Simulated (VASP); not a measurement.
# Mn2FeI6 (I4/mmm) in VASP: density of states with PBEsol

Aim: the density of states of Mn2FeI6 with PBEsol.

All numbers are computed with VASP 6.6.1; they aren't measurements. Logs are shortened: lines on timing, memory, paths and dates and some standing lists are left out, and cuts for length are marked.

### Step 1. The cell of the first run

The structure is tetragonal, space group I4/mmm (No. 139). Conventional cell: a = 8.321 Å, b = 8.321 Å, c = 8.555 Å, α = 90.00°, β = 90.00°, γ = 90.00°. Fe (site symmetry 4/mmm) has 6 I at 2.43 to 2.99 Å within 3.2 Å. Mn (site symmetry -4m2) has 12 I at 3.67 to 4.25 Å and 2 Mn at 4.28 Å and 4 Fe at 4.68 Å within 4.8 Å. I (site symmetry m2m) has 1 Fe at 2.43 Å within 3.2 Å. Within 3.4 Å of I (site symmetry 4mm) lie 1 I at 2.57 Å and 1 Fe at 2.99 Å.

### Step 2. Density of states, PBEsol

Input file POSCAR:

```
Mn2FeI6
1.0
   -4.1606046500      4.1606046500      4.2777328900
    4.1606046500     -4.1606046500      4.2777328900
    4.1606046500      4.1606046500     -4.2777328900
Fe Mn I
1 2 6
Direct
    0.0000000000      0.0000000000      0.0000000000
    0.7500000000      0.2500000000      0.5000000000
    0.2500000000      0.7500000000      0.5000000000
    0.7937900000      0.7937900000      0.5875800000
    0.7937900000      0.2062100000      0.0000000000
    0.2062100000      0.2062100000      0.4124200000
    0.2062100000      0.7937900000      0.0000000000
    0.6500600000      0.6500600000      0.0000000000
    0.3499400000      0.3499400000      0.0000000000
```

Input file INCAR.step1:

```
  PREC = Accurate
  ENCUT = 520
  EDIFF = 1E-7
  ISMEAR = -1
  SIGMA = 0.1
  LREAL = False
  LASPH = True
  NELM = 100
  ALGO = Normal
  ISIF = 2
  LWAVE = False
  LCHARG = True
  LMAXMIX = 4
  GGA = PS
  NBANDS = 48
```

Input file KPOINTS.step1:

```
regular mesh
0
Gamma
  6 6 6
```

Input file INCAR.step2:

```
  PREC = Accurate
  ENCUT = 520
  EDIFF = 1E-7
  ISMEAR = -5
  SIGMA = 0.1
  LREAL = False
  LASPH = True
  NELM = 100
  ALGO = Normal
  ISIF = 2
  LWAVE = False
  LCHARG = False
  LMAXMIX = 4
  GGA = PS
  LORBIT = 11
  NEDOS = 2001
  ICHARG = 11
```

Input file KPOINTS.step2:

```
regular mesh
0
Gamma
  9 9 9
```

Potentials or basis: VASP PAW PBE potentials, release 64 (Fe, Mn_pv, I).

Started as:

```bash
> cat potpaw_PBE.64/Fe/POTCAR potpaw_PBE.64/Mn_pv/POTCAR potpaw_PBE.64/I/POTCAR > POTCAR
> cp INCAR.step1 INCAR
> cp KPOINTS.step1 KPOINTS
> mpirun -np 1 vasp_std > vasp.out
> cp INCAR.step2 INCAR
> cp KPOINTS.step2 KPOINTS
> mpirun -np 1 vasp_std > vasp.out
```

OUTCAR:

```text
PREC = Accurate
   ENCUT = 520
   EDIFF = 1E-7
   ISMEAR = -5
   LREAL = False
   LASPH = True
   NELM = 100
   ISIF = 2
   GGA = PS
   LORBIT = 11
   ICHARG = 11

 ion  position               nearest neighbor table
   1  0.000  0.000  0.000-   4 2.43   5 2.43   6 2.43   7 2.43   8 2.99   9 2.99
   2  0.750  0.250  0.500-
   3  0.250  0.750  0.500-
   4  0.794  0.794  0.588-   1 2.43   5 3.43   7 3.43
   5  0.794  0.206  0.000-   1 2.43   4 3.43   6 3.43
   6  0.206  0.206  0.412-   1 2.43   5 3.43   7 3.43
   7  0.206  0.794  0.000-   1 2.43   4 3.43   6 3.43
   8  0.650  0.650  0.000-   9 2.57   1 2.99
   9  0.350  0.350  0.000-   8 2.57   1 2.99

  LATTYP: Found a body centered tetragonal cell.
 ALAT       =     8.3212093000
 C/A-ratio  =     1.0281517351

  Lattice vectors:

 A1 = (  -4.1606046500,   4.1606046500,   4.2777328900)
 A2 = (   4.1606046500,  -4.1606046500,   4.2777328900)
 A3 = (   4.1606046500,   4.1606046500,  -4.2777328900)

Analysis of symmetry for initial positions (statically):
=====================================================================
 Subroutine PRICEL returns:
 Original cell was already a primitive cell.

 Routine SETGRP: Setting up the symmetry group for a
 body centered tetragonal supercell.

 Subroutine GETGRP returns: Found 16 space group operations
 (whereof 16 operations were pure point group operations)
 out of a pool of 16 trial point group operations.

The static configuration has the point symmetry D_4h.

Analysis of symmetry for dynamics (positions and initial velocities):
=====================================================================
 Subroutine PRICEL returns:
 Original cell was already a primitive cell.

 Routine SETGRP: Setting up the symmetry group for a
 body centered tetragonal supercell.

 Subroutine GETGRP returns: Found 16 space group operations
 (whereof 16 operations were pure point group operations)
 out of a pool of 16 trial point group operations.

The dynamic configuration has the point symmetry D_4h.

 Subroutine INISYM returns: Found 16 space group operations
 (whereof 16 operations are pure point group operations),
 and found     1 'primitive' translations

----------------------------------------------------------------------------------------

                                     Primitive cell

  volume of cell :     296.2010

  direct lattice vectors                    reciprocal lattice vectors
    -4.160604650  4.160604650  4.277732890     0.000000000  0.120174840  0.116884343
     4.160604650 -4.160604650  4.277732890     0.120174840  0.000000000  0.116884343
     4.160604650  4.160604650 -4.277732890     0.120174840  0.120174840  0.000000000

  length of vectors
     7.274631316  7.274631316  7.274631316     0.167642304  0.167642304  0.169952889

  position of ions in fractional coordinates (direct lattice)
     0.000000000  0.000000000  0.000000000
     0.750000000  0.250000000  0.500000000
     0.250000000  0.750000000  0.500000000
     0.793790000  0.793790000  0.587580000
     0.793790000  0.206210000  0.000000000
     0.206210000  0.206210000  0.412420000
     0.206210000  0.793790000  0.000000000
     0.650060000  0.650060000  0.000000000
     0.349940000  0.349940000  0.000000000

  ion indices of the primitive-cell ions
   primitive index   ion index
                 1           1
                 2           2
                 3           3
                 4           4
                 5           5
                 6           6
                 7           7
                 8           8
                 9           9

----------------------------------------------------------------------------------------

 KPOINTS: regular mesh

Automatic generation of k-mesh.
 Grid dimensions read from file:
 generate k-points for:    9    9    9

 Generating k-lattice:

  Cartesian coordinates                     Fractional coordinates (reciprocal lattice)
     0.000000000  0.013352760  0.012987149     0.111111111  0.000000000 -0.000000000
     0.013352760  0.000000000  0.012987149     0.000000000  0.111111111 -0.000000000
     0.013352760  0.013352760  0.000000000     0.000000000  0.000000000  0.111111111

  Length of vectors
     0.018626923  0.018626923  0.018883654

  Shift w.r.t. Gamma in fractional coordinates (k-lattice)
     0.000000000  0.000000000  0.000000000

 TETIRR: Found    939 inequivalent tetrahedra from     4374

 Subroutine IBZKPT returns following result:
 ===========================================

 Found     75 irreducible k-points:

 Following reciprocal coordinates:
            Coordinates               Weight
  0.000000  0.000000  0.000000      1.000000
  0.111111 -0.000000  0.000000      8.000000
  0.222222 -0.000000  0.000000      8.000000
  0.333333  0.000000 -0.000000      8.000000
  0.444444 -0.000000  0.000000      8.000000
  0.111111  0.111111  0.000000      8.000000
[... 16 lines left out ...]
 -0.333333  0.333333  0.000000      4.000000
  0.444444  0.444444  0.000000      8.000000
 [... further k-points ...]
   k-points           NKPTS =     75   k-points in BZ     NKDIM =     75   number of bands    NBANDS=     45
   number of dos      NEDOS =   2001   number of ions     NIONS =      9
   total plane-waves  NPLWV = 157464
   dimension x,y,z NGX =    54 NGY =   54 NGZ =   54
   dimension x,y,z NGXF=   108 NGYF=  108 NGZF=  108
   ions per type =               1   2   6
   NGX,Y,Z   is equivalent  to a cutoff of  12.34, 12.34, 12.34 a.u.
   NGXF,Y,Z  is equivalent  to a cutoff of  24.68, 24.68, 24.68 a.u.
 SYSTEM =  unknown system
   PREC   = accura    normal or accurate (medium, high low for compatibility)
   ISTART =      0    job   : 0-new  1-cont  2-samecut
   ICHARG =     11    charge: 1-file 2-atom 10-const
   ISPIN  =      1    spin polarized calculation?
   LNONCOLLINEAR =      F non collinear calculations
   LSORBIT =      F    spin-orbit coupling
   LASPH  =      T    aspherical Exc in radial PAW
   ENCUT  =  520.0 eV  38.22 Ry    6.18 a.u.  13.53 13.53 13.53*2*pi/ulx,y,z
   NELM   =    100;   NELMIN=  2; NELMDL=  0     # of ELM steps
   EDIFF  = 0.1E-06   stopping-criterion for ELM
   LREAL  =      F    real-space projection
   EDIFFG = 0.1E-05   stopping-criterion for IOM
   NSW    =      0    number of steps for IOM
   IBRION =     -1    ionic relax: 0-MD 1-quasi-New 2-CG
   NFREE  =      0    steps in history (QN), initial steepest desc. (CG)
   ISIF   =      2    stress and relaxation
   ISYM   =      2    0-nonsym 1-usesym 2-fastsym
   POTIM  = 0.5000    time-step for ionic-motion
   TEBEG  =    0.0;   TEEND  =   0.0 temperature during run
   PSTRESS=    0.0 pullay stress
   NELECT =      76.0000    total number of electrons
   NUPDOWN=      -1.0000    fix difference up-down
   EMIN   =  10.00;   EMAX   =-10.00  energy-range for DOS
   EFERMI =   0.00;   METHOD = LEGACY
   ISMEAR =    -5;   SIGMA  =   0.10  broadening in eV -4-tet -1-fermi 0-gaus
   EFERMI_NEDOS =   21; number of points for ismear=-14 and -15
   IALGO  =     38    algorithm
   IMIX   =      4    mixing-type and parameters
     AMIX     =   0.40;   BMIX     =  1.00
     AMIX_MAG =   1.60;   BMIX_MAG =  1.00
  volume/ion in A,a.u.               =      32.91       222.10
  Fermi-wavevector in a.u.,A,eV,Ry     =   1.040281  1.965845 14.724004  1.082184
  Thomas-Fermi vector in A             =   2.174849
   LORBIT       =     11    0 simple, 1 ext, 2 COOP (PROOUT), +10 PAW based schemes
   GGA     = PS    functional components
   LHFCALC =     F    Hartree Fock is set to
   AEXX    =    0.0000 exact exchange contribution
   IVDW    =     0    specifies the selected vdW correction
   LEPSILON=     F    determine dielectric tensor
   LRPA    =     F    only Hartree local field effects (RPA)
 non-spin polarized calculation
 Fermi weights with tetrahedron method with Bloechl corrections
  energy-cutoff  :      520.00
  volume of cell :      296.20
 maximum number of plane-waves:      8028
 NGX is ok and might be reduce to    54

 number of electron      76.0000031 magnetization

 Free energy of the ion-electron system (eV)
  ---------------------------------------------------
  ext. energy  EPLUGINS =         0.00000000
  ---------------------------------------------------
  free energy    TOTEN  =       -25.69284009 eV

  energy without entropy =      -25.69284009  energy(sigma->0) =      -25.69284009

 E-fermi :   4.0493     XC(G=0):  -8.9844

 val. band max:        4.0646182941   @ k =  -0.3333   0.3333   0.2222
 cond. band min:       4.0475257490   @ k =  -0.1111   0.1111   0.0000
 fundamental gap:     -0.0170925452
 Fermi energy:         4.0493356134

 k-point     1 :       0.0000    0.0000    0.0000
  band No.  band energies     occupation
      1     -43.2172      2.00000
      2     -43.2172      2.00000
      3     -43.2172      2.00000
      4     -43.2172      2.00000
      5     -43.2045      2.00000
      6     -43.2040      2.00000
[... 37 lines left out ...]
     44       4.2824      0.00000
     45       4.3824      0.00000

 k-point     2 :       0.1111   -0.0000    0.0000
  band No.  band energies     occupation
      1     -43.2172      2.00000
      2     -43.2172      2.00000
      3     -43.2172      2.00000
      4     -43.2172      2.00000
      5     -43.2044      2.00000
      6     -43.2040      2.00000
[... 1048 lines left out ...]
 k-point    24 :       0.4444    0.4444    0.0000
  band No.  band energies     occupation
      1     -43.2172      2.00000
      2     -43.2172      2.00000
      3     -43.2172      2.00000
      4     -43.2172      2.00000
      5     -43.2044      2.00000
      6     -43.2040      2.00000
[... 37 lines left out ...]
     44       5.1035      0.00000
     45       5.4285      0.00000

 [... further k-points ...]
[... 5 lines left out ...]
  --------------------------------------------------------------------------------------
  -------------------------------------------------------------------------------------
  Total       -4.2517687     -4.2517687     -2.5301692      0.0000000      0.0000000      0.0000000
  in kB      -22.9981901    -22.9981901    -13.6859074      0.0000000      0.0000000      0.0000000
  external PRESSURE =     -19.8940958 kB  Pullay stress =       0.0000000 kB

 VOLUME and BASIS-vectors are now :
 -----------------------------------------------------------------------------
  energy-cutoff  :      520.00
  volume of cell :      296.20
      direct lattice vectors                 reciprocal lattice vectors
    -4.160604650  4.160604650  4.277732890     0.000000000  0.120174840  0.116884343
     4.160604650 -4.160604650  4.277732890     0.120174840  0.000000000  0.116884343
     4.160604650  4.160604650 -4.277732890     0.120174840  0.120174840  0.000000000

 POSITION                                       TOTAL-FORCE (eV/Angst)
 -----------------------------------------------------------------------------------
      0.00000      0.00000      0.00000         0.000000     -0.000000      0.000000
      0.00000      4.16060      2.13887         0.000000     -0.000000     -0.000000
      4.16060      0.00000      2.13887         0.000000     -0.000000      0.000000
      2.44469      2.44469      4.27773        -0.553891     -0.553891      0.000000
     -2.44469      2.44469      4.27773         0.553891     -0.553891      0.000000
      1.71592      1.71592      0.00000         0.553891      0.553891     -0.000000
      2.44469     -2.44469      4.27773        -0.553891      0.553891      0.000000
      0.00000      0.00000      5.56157         0.000000     -0.000000      3.857952
      0.00000      0.00000      2.99390         0.000000      0.000000     -3.857952
 -----------------------------------------------------------------------------------
    total drift:                               -0.000000     -0.000000      0.000000

  FREE ENERGIE OF THE ION-ELECTRON SYSTEM (eV)
  ---------------------------------------------------
  free  energy   TOTEN  =       -25.6928400871 eV

  energy  without entropy=      -25.6928400871  energy(sigma->0) =      -25.69284009

 total charge

# of ion       s       p       d       tot
------------------------------------------
    1        0.396   0.480   6.487   7.364
    2        0.134   6.010   5.177  11.322
    3        0.134   6.010   5.177  11.322
    4        1.523   2.662   0.043   4.228
    5        1.523   2.662   0.043   4.228
    6        1.523   2.662   0.043   4.228
    7        1.523   2.662   0.043   4.228
    8        1.539   2.684   0.056   4.279
    9        1.539   2.684   0.056   4.279
--------------------------------------------------
tot          9.834  28.517  17.127  55.478
```

It took 28 min on 1 thread of Intel Xeon Platinum 8488C (Sapphire Rapids), shared host; peak memory 1 GiB.

Results:

```
Valence electrons inside the program's atomic spheres : Fe 7.36; Mn 11.32; I 4.23, 4.28
```

Caveat: the PAW data sets were made with another functional, which shifts forces and pressure a little; spin-orbit coupling is left out, which moves the levels of the heavy elements; the run has no spin polarisation; semilocal functionals often make such compounds metallic where correlation or magnetic order opens a gap, which also shifts bond lengths; tetrahedron occupations give inexact forces and stress in metals. Spin polarisation is off, so any magnetic state and its effect on volume and gap are missing.
